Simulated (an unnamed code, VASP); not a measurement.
Two plane-wave programs on Ge

File INCAR:

```
SYSTEM = Ge
PREC = Accurate
ENCUT = 520
EDIFF = 1E-7
ISMEAR = 0
SIGMA = 0.1
LREAL = .False.
LASPH = .True.
NELM = 80
ALGO = Normal
ISIF = 2
LWAVE = .False.
LCHARG = .True.
LDIPOL = .True.
IDIPOL = 3
DIPOL = 0.5 0.5 0.500
GGA = PE
IVDW = 12
LELF = .True.
LVHAR = .True.
LVACPOTAV = .True.
NBANDS = 21
```

Contents of KPOINTS:

```
Automatic mesh
0
Gamma
  12 12 1
  0 0 0
```

POSCAR

```
Ge
1.0
    4.2240000000      0.0000000000      0.0000000000
   -2.1120000000      3.6580913056      0.0000000000
    0.0000000000      0.0000000000     28.0000000000
Ge
2
Direct
    0.3333333333      0.6666666667      0.5130892857
    0.6666666667      0.3333333333      0.4869107143
```

Input for the unnamed code:

```yaml
crystal:
  lattice:
    - [4.224, 0.0, 0.0]
    - [-2.112, 3.6580913056, 0.0]
    - [0.0, 0.0, 28.0]
  atoms:
    - { symbol: Ge, position: [0.3333333333, 0.6666666667, 0.5130892857] }
    - { symbol: Ge, position: [0.6666666667, 0.3333333333, 0.4869107143] }
  periodic: [true, true, false]
basis:
  ecutwfc: 420
kpoints:
  mp_grid: { grid: [12, 12, 1] }
hamiltonian:
  xc: pbe
  pseudopotentials: { kind: paw, paw: { folder: soft_1 } }
  dispersion: d3bj
scf:
  occupations: { method: gaussian, width: 0.1 }
output:
  forces: true
  stress: true
  eigenvalues: true
```

Alike in both runs: task single point; functional PBE; dispersion D3(BJ); k mesh 12 × 12 × 1; occupations gaussian, width 0.1 eV; no spin polarisation.

|  | VASP | unnamed code |
| --- | --- | --- |
| version | VASP 6.6.1 | unnamed code |
| potentials or method | VASP PAW PBE potentials, release 64 (Ge_d) | scalar-relativistic, plane waves, PAW |
| plane-wave cutoff (eV) | 520 | 420 |
| valence electrons in the cell | 28 | 28 |

|  | VASP | unnamed code | unnamed code less VASP |
| --- | --- | --- | --- |
| gap on the k mesh at the Fermi level (eV) | none | none | - |
| rms of the force components (eV/Å) | 0.214 | 0.215 | +0.0011 |
| work function, face that differs most (eV) | 4.52 | 4.51 | -0.001 |

Atom by atom the forces differ by 0.001 eV/Å (rms over components). A gap of «none» marks a metal or a gap that the smearing closes.

Cost of the runs:

|  | unnamed code | VASP |
| --- | --- | --- |
| wall time | 18 s | not given |
| run on | 1 thread | 1 core |
| processor | Arm Neoverse N1 | Intel Xeon Platinum 8259CL (Skylake/Cascade Lake) |
| launch command | `dft run input.yaml --threads 1 --pin off --max-ram 3072MiB --backend cpu --events-out ev --progress --plain --runs-dir out` | `mpirun -np 1 vasp_std > vasp.out` |

Each time is that of a single run on a shared host, so it is rough. A run may also have computed things that aren't shown. The unnamed code was a development build.
